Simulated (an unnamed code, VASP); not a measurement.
## Two plane-wave programs on CdS

INCAR

```
  PREC = Accurate
  ENCUT = 520
  EDIFF = 1E-7
  ISMEAR = 0
  SIGMA = 0.02
  LREAL = F
  LASPH = T
  NELM = 100
  ALGO = Normal
  ISIF = 2
  LWAVE = F
  LCHARG = F
  GGA = RP
  NBANDS = 26
```

KPOINTS

```
Automatic mesh
0
Gamma
  7 7 4
```

The input POSCAR:

```
CdS
1.0
    4.1500000000      0.0000000000      0.0000000000
   -2.0750000000      3.5940054257      0.0000000000
    0.0000000000      0.0000000000      6.7370000000
Cd S
2 2
Direct
    0.6666666667      0.3333333333      0.5000000000
    0.3333333333      0.6666666667      0.0000000000
    0.6666666667      0.3333333333      0.8750000000
    0.3333333333      0.6666666667      0.3750000000
```

The input input.yaml:

```yaml
crystal:
  lattice:
    - [4.15, 0.0, 0.0]
    - [-2.075, 3.5940054257, 0.0]
    - [0.0, 0.0, 6.737]
  atoms:
    - { symbol: Cd, position: [0.6666666667, 0.3333333333, 0.5] }
    - { symbol: Cd, position: [0.3333333333, 0.6666666667, 0.0] }
    - { symbol: S, position: [0.6666666667, 0.3333333333, 0.875] }
    - { symbol: S, position: [0.3333333333, 0.6666666667, 0.375] }
hamiltonian:
  xc: rpbe
  pseudopotentials: { kind: paw }
kpoints:
  mp_grid: { grid: [7, 7, 4] }
scf:
  occupations: { method: gaussian, width: 0.02 }
output:
  forces: true
  stress: true
  eigenvalues: true
```

Alike in both runs: task single point; functional RPBE; k mesh 7 × 7 × 4; occupations gaussian, width 0.02 eV; no spin polarisation.

|  | VASP | unnamed code |
| --- | --- | --- |
| version | VASP 6.6.1 | unnamed code |
| potentials or method | VASP PAW PBE potentials, release 64 (Cd, S) | unnamed-code PAW |
| plane-wave cutoff (eV) | 520 | 420 |
| valence electrons in the cell | 36 | 52 |

VASP gave:

```
gap on the k mesh at the Fermi level (eV)                     : 1.38
least direct gap on the mesh (eV)                             : 1.38
pressure (GPa)                                                : 4.6
traceless stress, the component that is largest in VASP (GPa) : 0.45
rms of the force components (eV/Å)                            : 0.041
```

Estimate the unnamed code's values.

gap on the k mesh at the Fermi level (eV): 1.38; least direct gap on the mesh (eV): 1.38; pressure (GPa): 4.3; traceless stress, the component that is largest in VASP (GPa): 0.43; rms of the force components (eV/Å): 0.040.

VASP's potentials were made for PBE, not for RPBE. Atom by atom the forces differ by 0.001 eV/Å (rms over components). The functional is the same, so the differences come from potentials, cutoffs and numerics. VASP's potentials hold 36 valence electrons a cell and the unnamed code's 52, so a difference there can come from the potentials and not from the codes.

Noted on the unnamed code's run: odd divisions of the mesh miss points on the zone boundary, where band edges often lie, so the gap on the mesh can be too wide.

How long it took:

- unnamed code: 6.9 s of wall time on 2 threads of an Intel Xeon at 2.5 GHz (Skylake/Cascade Lake), started by `dft run input.yaml --threads 2 --pin off --max-ram 5632MiB --backend cpu --events-out ev --progress --plain --runs-dir out`.

Each time is that of a single run on a shared host, so it is rough. A time includes anything else that the run computed. The unnamed code was a development build. These times show the scale of the cost.
